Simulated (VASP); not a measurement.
# Ir (P6_3/mmc) in VASP: further runs

Ir is run at these levels: PBE; tasks: single point.

Everything below comes from runs of VASP 6.6.1. Logs are shortened: lines on timing, memory, paths and dates and some standing lists are left out, and cuts for length are marked.

### Step 1. The cell of the first run

It takes space group P6_3/mmc (No. 194, hexagonal). Conventional cell: a = 2.905 Å, b = 2.905 Å, c = 4.004 Å, α = 90.00°, β = 90.00°, γ = 120.00°. Within 3.4 Å of Ir (site symmetry -6m2) lie 12 Ir at 2.61 to 2.90 Å.

This isn't the form of Ir at room conditions, which is fcc.

### Step 2. Single point, PBE

The input, INCAR:

```
ALGO     = Fast           # electronic algorithm
EDIFF    = 1E-6           # SCF threshold, eV
ENCUT    = 520            # plane-wave cutoff, eV
GGA      = PE             # functional
ISIF     = 2              # what is computed and relaxed
ISMEAR   = 0              # smearing method
LASPH    = True           # aspherical terms in the spheres
LCHARG   = False          # write CHGCAR
LREAL    = False          # projectors in reciprocal space
LWAVE    = False          # write WAVECAR
NBANDS   = 16             # bands
NELM     = 60             # most SCF steps
PREC     = Accurate       # precision mode
SIGMA    = 0.15           # smearing width, eV
```

The input, KPOINTS:

```
k-points
0
Gamma
  24 24 12
```

The input, POSCAR:

```
Ir
1.0
    2.9045393760      0.0000000000      0.0000000000
   -1.4522696880      2.5154048859      0.0000000000
    0.0000000000      0.0000000000      4.0040891810
Ir
2
Direct
    0.6666666667      0.3333333333      0.7500000000
    0.3333333333      0.6666666667      0.2500000000
```

Potentials or basis: VASP PAW PBE potentials, release 64 (Ir).

Started as:

```
$ cat potpaw_PBE.64/Ir/POTCAR > POTCAR
$ mpirun -np 1 vasp_std > vasp.out
```

OUTCAR:

```text
EDIFF = 1E-6
   ENCUT = 520
   GGA = PE
   ISIF = 2
   ISMEAR = 0
   LASPH = True
   LREAL = False
   NELM = 60
   PREC = Accurate

 ion  position               nearest neighbor table
   1  0.667  0.333  0.750-   2 2.61   2 2.61   2 2.61   2 2.61   2 2.61   2 2.61
   2  0.333  0.667  0.250-   1 2.61   1 2.61   1 2.61   1 2.61   1 2.61   1 2.61

  LATTYP: Found a hexagonal cell.
 ALAT       =     2.9045393760
 C/A-ratio  =     1.3785625404

  Lattice vectors:

 A1 = (   2.9045393760,   0.0000000000,   0.0000000000)
 A2 = (  -1.4522696880,   2.5154048859,   0.0000000000)
 A3 = (   0.0000000000,   0.0000000000,   4.0040891810)

Analysis of symmetry for initial positions (statically):
=====================================================================
 Subroutine PRICEL returns:
 Original cell was already a primitive cell.

 Routine SETGRP: Setting up the symmetry group for a
 hexagonal supercell.

 Subroutine GETGRP returns: Found 24 space group operations
 (whereof 12 operations were pure point group operations)
 out of a pool of 24 trial point group operations.

The static configuration has the point symmetry D_3d.
 The point group associated with its full space group is D_6h.

Analysis of symmetry for dynamics (positions and initial velocities):
=====================================================================
 Subroutine PRICEL returns:
 Original cell was already a primitive cell.

 Routine SETGRP: Setting up the symmetry group for a
 hexagonal supercell.

 Subroutine GETGRP returns: Found 24 space group operations
 (whereof 12 operations were pure point group operations)
 out of a pool of 24 trial point group operations.

The dynamic configuration has the point symmetry D_3d.
 The point group associated with its full space group is D_6h.

 Subroutine INISYM returns: Found 24 space group operations
 (whereof 12 operations are pure point group operations),
 and found     1 'primitive' translations

----------------------------------------------------------------------------------------

                                     Primitive cell

  volume of cell :      29.2542

  direct lattice vectors                    reciprocal lattice vectors
     2.904539376  0.000000000  0.000000000     0.344288670  0.198775157  0.000000000
    -1.452269688  2.515404886  0.000000000     0.000000000  0.397550313  0.000000000
     0.000000000  0.000000000  4.004089181     0.000000000  0.000000000  0.249744687

  length of vectors
[... 82 lines left out ...]
   EDIFF  = 0.1E-05   stopping-criterion for ELM
   LREAL  =      F    real-space projection
   EDIFFG = 0.1E-04   stopping-criterion for IOM
   NSW    =      0    number of steps for IOM
   IBRION =     -1    ionic relax: 0-MD 1-quasi-New 2-CG
   NFREE  =      0    steps in history (QN), initial steepest desc. (CG)
   ISIF   =      2    stress and relaxation
   ISYM   =      2    0-nonsym 1-usesym 2-fastsym
   POTIM  = 0.5000    time-step for ionic-motion
   TEBEG  =    0.0;   TEEND  =   0.0 temperature during run
   PSTRESS=    0.0 pullay stress
   NELECT =      18.0000    total number of electrons
   NUPDOWN=      -1.0000    fix difference up-down
   EMIN   =  10.00;   EMAX   =-10.00  energy-range for DOS
   EFERMI =   0.00;   METHOD = LEGACY
   ISMEAR =     0;   SIGMA  =   0.15  broadening in eV -4-tet -1-fermi 0-gaus
   EFERMI_NEDOS =   21; number of points for ismear=-14 and -15
   IALGO  =     68    algorithm
   IMIX   =      4    mixing-type and parameters
     AMIX     =   0.40;   BMIX     =  1.00
     AMIX_MAG =   1.60;   BMIX_MAG =  1.00
  volume/ion in A,a.u.               =      14.63        98.71
  Fermi-wavevector in a.u.,A,eV,Ry     =   1.392417  2.631287 26.379323  1.938826
  Thomas-Fermi vector in A             =   2.516162
   LORBIT       =      0    0 simple, 1 ext, 2 COOP (PROOUT), +10 PAW based schemes
   GGA     = PE    functional components
   LHFCALC =     F    Hartree Fock is set to
   AEXX    =    0.0000 exact exchange contribution
   IVDW    =     0    specifies the selected vdW correction
   LEPSILON=     F    determine dielectric tensor
   LRPA    =     F    only Hartree local field effects (RPA)
 non-spin polarized calculation
 RMM-DIIS sequential band-by-band and
 Gauss-broadening in eV      SIGMA  =   0.15
  energy-cutoff  :      520.00
  volume of cell :       29.25
 maximum number of plane-waves:       819
 NGX is ok and might be reduce to    24

 number of electron      18.0000003 magnetization

 Free energy of the ion-electron system (eV)
  ---------------------------------------------------
  ext. energy  EPLUGINS =         0.00000000
  ---------------------------------------------------
  free energy    TOTEN  =       -17.10231750 eV

  energy without entropy =      -17.06859877  energy(sigma->0) =      -17.08545814

 E-fermi :   9.9582     XC(G=0): -13.7612

 val. band max:        9.9551855355   @ k =   0.3333   0.2917   0.2500
 cond. band min:       9.9583535375   @ k =   0.3333   0.2500   0.1667
 fundamental gap:      0.0031680019
 Fermi energy:         9.9582303487

 k-point     1 :       0.0000    0.0000    0.0000
  band No.  band energies     occupation
      1      -0.9128      2.00000
      2       2.2577      2.00000
      3       6.1237      2.00000
      4       6.1237      2.00000
      5       6.4250      2.00000
      6       6.4250      2.00000
[... 433 lines left out ...]
      3       3.5202      2.00000
      4       4.9274      2.00000
      5       6.0141      2.00000
      6       7.4051      2.00000
[... 8 lines left out ...]
     15      21.8108      0.00000
     16      22.5072      0.00000

 [... further k-points ...]

------------------------ aborting loop because EDIFF is reached ----------------------------------------

  FORCE on cell =-STRESS in cart. coord.  units (eV):
  Direction    XX          YY          ZZ          XY          YZ          ZX
  --------------------------------------------------------------------------------------
  -------------------------------------------------------------------------------------
  Total       -0.9200279     -0.9200279      6.9272440      0.0000000     -0.0000000      0.0000000
  in kB      -50.3874842    -50.3874842    379.3867494      0.0000000     -0.0000000      0.0000000
  external PRESSURE =      92.8705937 kB  Pullay stress =       0.0000000 kB

 VOLUME and BASIS-vectors are now :
 -----------------------------------------------------------------------------
  energy-cutoff  :      520.00
  volume of cell :       29.25
      direct lattice vectors                 reciprocal lattice vectors
     2.904539376  0.000000000  0.000000000     0.344288670  0.198775157  0.000000000
    -1.452269688  2.515404886  0.000000000     0.000000000  0.397550313  0.000000000
     0.000000000  0.000000000  4.004089181     0.000000000  0.000000000  0.249744687

 POSITION                                       TOTAL-FORCE (eV/Angst)
 -----------------------------------------------------------------------------------
      1.45227      0.83847      3.00307         0.000000     -0.000000      0.000000
     -0.00000      1.67694      1.00102        -0.000000      0.000000      0.000000
 -----------------------------------------------------------------------------------
    total drift:                                0.000000     -0.000000      0.000000

  FREE ENERGIE OF THE ION-ELECTRON SYSTEM (eV)
  ---------------------------------------------------
  free  energy   TOTEN  =       -17.1023174999 eV

  energy  without entropy=      -17.0685987711  energy(sigma->0) =      -17.08545814
```

stdout:

```text
POSCAR found type information on POSCAR Ir
 POSCAR found :  1 types and       2 ions
 scaLAPACK will be used
 LDA part: xc-table for (Slater+PW92), standard interpolation
 POSCAR, INCAR and KPOINTS ok, starting setup
 FFT: planning ... GRIDC
 FFT: planning ... GRID_SOFT
 FFT: planning ... GRID
 WAVECAR not read
 entering main loop
```

Wall time 2.1 min (1 thread of Intel Xeon 6975P-C (Granite Rapids), shared host); peak memory 0.29 GiB.

Results:

* Free energy: -17.1023 eV
* Pressure: 9.3 GPa
* Band gap on the k mesh: zero (bands 9 and 10 overlap by 2.26 eV)

Stress tensor (GPa, compression positive):
```
-5.04  0.00  0.00
 0.00 -5.04  0.00
 0.00  0.00 37.94
```

Caveat: the stress differs along the axes, from -5 to 38 GPa; spin-orbit coupling is left out, which moves the levels of the heavy elements.

### Step 3. Single point, PBE

The input, INCAR:

```
PREC = Accurate
ENCUT = 520
EDIFF = 1E-6
ISMEAR = 0
SIGMA = 0.15
LREAL = False
LASPH = True
NELM = 60
ALGO = Fast
ISIF = 2
LWAVE = False
LCHARG = False
GGA = PE
NBANDS = 16
```

The input, KPOINTS:

```
regular mesh
0
Gamma
  24 24 12
```

The input, POSCAR:

```
Ir
1.0
    2.5891457279      0.0000000000      0.0000000000
   -1.2945728639      2.2422659744      0.0000000000
    0.0000000000      0.0000000000      5.0390107936
Ir
2
Direct
    0.6666666667      0.3333333333      0.7500000000
    0.3333333333      0.6666666667      0.2500000000
```

Potentials or basis: VASP PAW PBE potentials, release 64 (Ir).

Started as:

```
$ cat potpaw_PBE.64/Ir/POTCAR > POTCAR
$ mpirun -np 1 vasp_std > vasp.out
```

Run time: 1.9 min. Hardware: 1 thread of Intel Xeon 6975P-C (Granite Rapids), shared host; peak memory 0.28 GiB.

It converged, with:

| Quantity | Value |
| --- | --- |
| Free energy | -16.8354 eV |
| Pressure | 13.8 GPa |
| Band gap on the k mesh | zero (bands 9 and 10 overlap by 3.46 eV) |

Stress tensor (GPa, compression positive):
```
 36.42   0.00   0.00
  0.00  36.42   0.00
  0.00   0.00 -31.37
```

Levels at points of the mesh, in eV from the Fermi level:
| k point | band 6 | band 7 | band 8 | band 9 | band 10 | band 11 | band 12 | band 13 |
| --- | --- | --- | --- | --- | --- | --- | --- | --- |
| (0.00, 0.00, 0.00) | -3.21 | -3.21 | -1.94 | -0.59 | -0.59 | 0.69 | 0.69 | 4.47 |
| (0.50, 0.00, 0.00) | -2.31 | -2.25 | 0.48 | 2.10 | 2.23 | 3.24 | 4.79 | 8.58 |
| (0.00, 0.00, 0.50) | -3.41 | -3.41 | -3.41 | 0.14 | 0.14 | 0.14 | 0.14 | 10.42 |
| (0.50, 0.00, 0.50) | -1.10 | -0.63 | -0.63 | 2.04 | 2.04 | 2.17 | 2.17 | 8.65 |

Caveat: the stress differs along the axes, from -31 to 36 GPa; spin-orbit coupling is left out, which moves the levels of the heavy elements.
